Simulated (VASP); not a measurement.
# MoS2 (w_r2.pb) in VASP: single point with PBEsol+D4

Aim: the single point of MoS2 (w_r2.pb) with PBEsol+D4.

All numbers are computed with VASP 6.6.1; they aren't measurements. Logs are shortened: lines on timing, memory, paths and dates and some standing lists are left out, and cuts for length are marked.

### Step 1. The cell of the first run

The cell holds a slab with vacuum, 3 atoms: a = 3.125 Å, b = 3.125 Å, c = 25.157 Å, α = 90.00°, β = 90.00°, γ = 120.00°.

### Step 2. Single point, PBEsol+D4

Input file INCAR:

```
ALGO = Normal
DIPOL = 0.5 0.5 0.642
EDIFF = 1E-6
ENCUT = 400
GGA = PS
GGA_COMPAT = F
IDIPOL = 3
ISIF = 2
ISMEAR = 0
IVDW = 13
LASPH = T
LCHARG = F
LDIPOL = T
LREAL = F
LWAVE = F
NBANDS = 20
NELM = 120
NELMDL = -8
PREC = Accurate
SIGMA = 0.04
```

Input file KPOINTS:

```
k-points
0
Gamma
  12 12 1
```

Input file POSCAR:

```
MoS2
1.0
    3.1251708047      0.0000000000      0.0000000000
   -1.5625854024      2.7064773081      0.0000000000
    0.0000000000      0.0000000000     25.1567271206
S Mo
2 1
Direct
    0.3333333333      0.6666666667      0.5792607075
    0.3333333333      0.6666666667      0.7050623822
    0.6666666667      0.3333333333      0.6429959234
```

Potentials or basis: VASP PAW PBE potentials, release 64 (S, Mo_sv).

Command:

```
$ cat potpaw_PBE.64/S/POTCAR potpaw_PBE.64/Mo_sv/POTCAR > POTCAR
$ mpirun -np 1 vasp_std > vasp.out
```

OUTCAR:

```text
EDIFF = 1E-6
   ENCUT = 400
   GGA = PS
   ISIF = 2
   ISMEAR = 0
   IVDW = 13
   LASPH = T
   LREAL = F
   NELM = 120
   NELMDL = -8
   PREC = Accurate

 ion  position               nearest neighbor table
   1  0.333  0.667  0.579-   3 2.41   3 2.41   3 2.41
   2  0.333  0.667  0.705-   3 2.39   3 2.39   3 2.39
   3  0.667  0.333  0.643-   2 2.39   2 2.39   2 2.39   1 2.41   1 2.41   1 2.41

  LATTYP: Found a hexagonal cell.
 ALAT       =     3.1251708047
 C/A-ratio  =     8.0497127014

  Lattice vectors:

 A1 = (   3.1251708047,   0.0000000000,   0.0000000000)
 A2 = (  -1.5625854024,   2.7064773081,   0.0000000000)
 A3 = (   0.0000000000,   0.0000000000,  25.1567271206)

Analysis of symmetry for initial positions (statically):
=====================================================================
 Subroutine PRICEL returns:
 Original cell was already a primitive cell.

 Routine SETGRP: Setting up the symmetry group for a
 hexagonal supercell.

 Subroutine GETGRP returns: Found  6 space group operations
 (whereof  6 operations were pure point group operations)
 out of a pool of 24 trial point group operations.

The static configuration has the point symmetry C_3v.

Analysis of symmetry for dynamics (positions and initial velocities):
=====================================================================
 Subroutine PRICEL returns:
 Original cell was already a primitive cell.

 Routine SETGRP: Setting up the symmetry group for a
 hexagonal supercell.

 Subroutine GETGRP returns: Found  6 space group operations
 (whereof  6 operations were pure point group operations)
 out of a pool of 24 trial point group operations.

The dynamic configuration has the point symmetry C_3v.

 Subroutine INISYM returns: Found  6 space group operations
 (whereof  6 operations are pure point group operations),
 and found     1 'primitive' translations

----------------------------------------------------------------------------------------

                                     Primitive cell

  volume of cell :     212.7807

  direct lattice vectors                    reciprocal lattice vectors
     3.125170805  0.000000000  0.000000000     0.319982511  0.184741989  0.000000000
    -1.562585402  2.706477308  0.000000000     0.000000000  0.369483977  0.000000000
     0.000000000  0.000000000 25.156727121     0.000000000  0.000000000  0.039750799

  length of vectors
     3.125170805  3.125170805 25.156727121     0.369483977  0.369483977  0.039750799
[... 82 lines left out ...]
   NFREE  =      0    steps in history (QN), initial steepest desc. (CG)
   ISIF   =      2    stress and relaxation
   ISYM   =      2    0-nonsym 1-usesym 2-fastsym
   POTIM  = 0.5000    time-step for ionic-motion
   TEBEG  =    0.0;   TEEND  =   0.0 temperature during run
   PSTRESS=    0.0 pullay stress
   NELECT =      26.0000    total number of electrons
   NUPDOWN=      -1.0000    fix difference up-down
   EMIN   =  10.00;   EMAX   =-10.00  energy-range for DOS
   EFERMI =   0.00;   METHOD = LEGACY
   ISMEAR =     0;   SIGMA  =   0.04  broadening in eV -4-tet -1-fermi 0-gaus
   EFERMI_NEDOS =   21; number of points for ismear=-14 and -15
   IALGO  =     38    algorithm
   IMIX   =      4    mixing-type and parameters
     AMIX     =   0.40;   BMIX     =  1.00
     AMIX_MAG =   1.60;   BMIX_MAG =  1.00
  volume/ion in A,a.u.               =      70.93       478.64
  Fermi-wavevector in a.u.,A,eV,Ry     =   0.812372  1.535161  8.979151  0.659949
  Thomas-Fermi vector in A             =   1.921903
   LORBIT       =      0    0 simple, 1 ext, 2 COOP (PROOUT), +10 PAW based schemes
   GGA     = PS    functional components
   LHFCALC =     F    Hartree Fock is set to
   AEXX    =    0.0000 exact exchange contribution
   IVDW    =    13    specifies the selected vdW correction
   LEPSILON=     F    determine dielectric tensor
   LRPA    =     F    only Hartree local field effects (RPA)
 non-spin polarized calculation
 Gauss-broadening in eV      SIGMA  =   0.04
  energy-cutoff  :      400.00
  volume of cell :      212.78
 maximum number of plane-waves:      3891
   NGX = 11   NGY = 11   NGZ = 83

 dipolmoment           0.000000      0.000000     -0.001151 electrons x Angstroem

 number of electron      26.0000005 magnetization

 dipolmoment           0.000000      0.000000      0.001417 electrons x Angstroem

 Free energy of the ion-electron system (eV)
  ---------------------------------------------------
  ext. energy  EPLUGINS =         0.00000000
  ---------------------------------------------------
  free energy    TOTEN  =       -23.40729440 eV

  energy without entropy =      -23.40729440  energy(sigma->0) =      -23.40729440

 E-fermi :  -2.3733     XC(G=0):  -3.1262

 val. band max:       -2.7012640358   @ k =   0.3333   0.3333   0.0000
 cond. band min:      -0.8520971023   @ k =   0.1667   0.1667   0.0000
 fundamental gap:      1.8491669334
 Fermi energy:        -2.3732626831

 k-point     1 :       0.0000    0.0000    0.0000
  band No.  band energies     occupation
      1     -63.4131      2.00000
      2     -37.6326      2.00000
      3     -37.3447      2.00000
      4     -37.3447      2.00000
      5     -16.9326      2.00000
      6     -15.6427      2.00000
[... 426 lines left out ...]
     19       4.8350      0.00000
     20       6.9431      0.00000

------------------------ aborting loop because EDIFF is reached ----------------------------------------

 vacuum level on the upper side and lower side of the slab       (xc-potential included)         0.006        -0.024

  DFT-D4 for vdW energy calculation

  Edisp (eV):   -0.51240

  FORCE on cell =-STRESS in cart. coord.  units (eV):
  Direction    XX          YY          ZZ          XY          YZ          ZX
  --------------------------------------------------------------------------------------
  -------------------------------------------------------------------------------------
  Total      -0.51322    -0.51322    -1.36589     0.00000     0.00000     0.00000
  in kB      -3.86440    -3.86440   -10.28475     0.00000     0.00000     0.00000
  external pressure =       -6.00 kB  Pullay stress =        0.00 kB

 VOLUME and BASIS-vectors are now :
 -----------------------------------------------------------------------------
  energy-cutoff  :      400.00
  volume of cell :      212.78
      direct lattice vectors                 reciprocal lattice vectors
     3.125170805  0.000000000  0.000000000     0.319982511  0.184741989  0.000000000
    -1.562585402  2.706477308  0.000000000     0.000000000  0.369483977  0.000000000
     0.000000000  0.000000000 25.156727121     0.000000000  0.000000000  0.039750799

 POSITION                                       TOTAL-FORCE (eV/Angst)
 -----------------------------------------------------------------------------------
     -0.00000      1.80432     14.57230         0.000000     -0.000000      0.713112
     -0.00000      1.80432     17.73706         0.000000     -0.000000     -0.075650
      1.56259      0.90216     16.17567        -0.000000      0.000000     -0.637462
 -----------------------------------------------------------------------------------
    total drift:                               -0.000001      0.000001      0.000156

  FREE ENERGIE OF THE ION-ELECTRON SYSTEM (eV)
  ---------------------------------------------------
  free  energy   TOTEN  =       -23.9196906032 eV

  energy  without entropy=      -23.9196906032  energy(sigma->0) =      -23.91969060

 vacuum level on the upper side and lower side of the slab         3.189         3.158
```

Wall time 1.9 min (1 thread of AMD EPYC 7R43 (Zen 3), shared host); peak memory 0.21 GiB.

What came out:

* Free energy: -23.9197 eV
* Largest force: 0.713 eV/Å
* Band gap on the k mesh: 1.85 eV, indirect (least direct gap 1.90 eV)
* Dispersion energy per atom: -0.171 eV

Forces in eV/Å, atoms in the order of the input:
```
S    0.000  0.000  0.713
S    0.000  0.000 -0.076
Mo   0.000  0.000 -0.637
```

Caveat: the PAW data sets were made with another functional, which shifts forces and pressure a little.
